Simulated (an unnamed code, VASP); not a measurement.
MnO: VASP beside the unnamed code

```
CELL_PARAMETERS angstrom
0.00000 2.43651 2.43651
2.43651 0.00000 2.43651
2.43651 2.43651 0.00000
ATOMIC_POSITIONS crystal
Mn 0.00000 0.00000 0.00000
O 0.25000 0.25000 0.25000
```

Alike in both runs: functional PBE-based screened hybrid with a share of 0.25 of exact exchange and HFSCREEN = 0.3; k mesh 5 × 5 × 5; occupations fermi-dirac, width 0.05 eV; collinear spin.

|  | VASP | unnamed code |
| --- | --- | --- |
| version | VASP 6.6.1 | unnamed code |
| potentials or method | VASP PAW PBE potentials, release 64 (Mn_pv, O) | unnamed-code PAW |
| plane-wave cutoff (eV) | 520 | 420 |
| valence electrons in the cell | 19 | 21 |
| task | single point | band structure |

VASP gave:

```
gap on the k mesh at the Fermi level (eV)                     : 0.17
least direct gap on the mesh (eV)                             : 0.17
pressure (GPa)                                                : -5.4
net moment per atom (μB)                                      : 2.50
size of the moment on the site where the two differ most (μB) : 4.56
```

Problem. Estimate the unnamed code's values.

Solution. gap on the k mesh at the Fermi level (eV): 0.16; least direct gap on the mesh (eV): 0.16; pressure (GPa): -5.9; net moment per atom (μB): 2.50; size of the moment on the site where the two differ most (μB): 4.16.

VASP's potentials were made for PBE, not for PBE-based screened hybrid. Site moments also hang on the region over which each program counts them. VASP's potentials hold 19 valence electrons a cell and the unnamed code's 21, so a difference there can come from the potentials and not from the codes.

The k mesh is coarse, so the values compare programs but aren't converged. Noted on the unnamed code's run: the magnetic or orbital state may not be the lowest.

Cost of the runs:

|  | VASP | unnamed code |
| --- | --- | --- |
| wall time | not given | 47 s |
| run on | 1 core | 2 threads |
| processor | Intel Xeon Platinum 8488C (Sapphire Rapids) | AMD EPYC 7R13 (Zen 3) |
| GPUs | none | 1 NVIDIA H100 GPU |
| launch command | `mpirun -np 1 vasp_std > vasp.out` | not recorded |

Each time is that of a single run on a shared host, so it is rough. A time includes anything else that the run computed. The unnamed code was a development build. These times show the scale of the cost.
